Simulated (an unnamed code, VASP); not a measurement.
# Co in VASP and in the unnamed code

```
Co
1.0
     2.25405    0.00000    0.00000
     0.00000    2.25405    0.00000
     0.00000    0.00000    2.25405
Co
1
Direct
  0.00000 0.00000 0.00000
```

Alike in both runs: task single point; functional LDA; k mesh 16 × 16 × 16; occupations fermi-dirac, width 0.1 eV; no spin polarisation.

|  | VASP | unnamed code |
| --- | --- | --- |
| version | VASP 6.6.1 | unnamed code |
| potentials or method | VASP PAW LDA potentials, release 64 (Co), cutoff 520 eV | plane waves (420 eV) with PAW, scalar-relativistic |
| valence electrons in the cell | 9 | 17 |

```csv
,VASP,unnamed code,unnamed code less VASP
pressure (GPa),-8.9,-8.1,+0.78
```

LDA's correlation is that of Perdew and Zunger in VASP and of Perdew and Wang (1992) in the unnamed code. VASP's potentials hold 9 valence electrons a cell and the unnamed code's 17, so a difference there can come from the potentials and not from the codes.

Time and hardware:

- unnamed code: 1.2 s of wall time on 2 threads of an Arm Neoverse V1.

Each run was timed once on a shared host, so it is rough. A time includes anything else that the run computed. The unnamed code was a development build. These times show the scale of the cost.
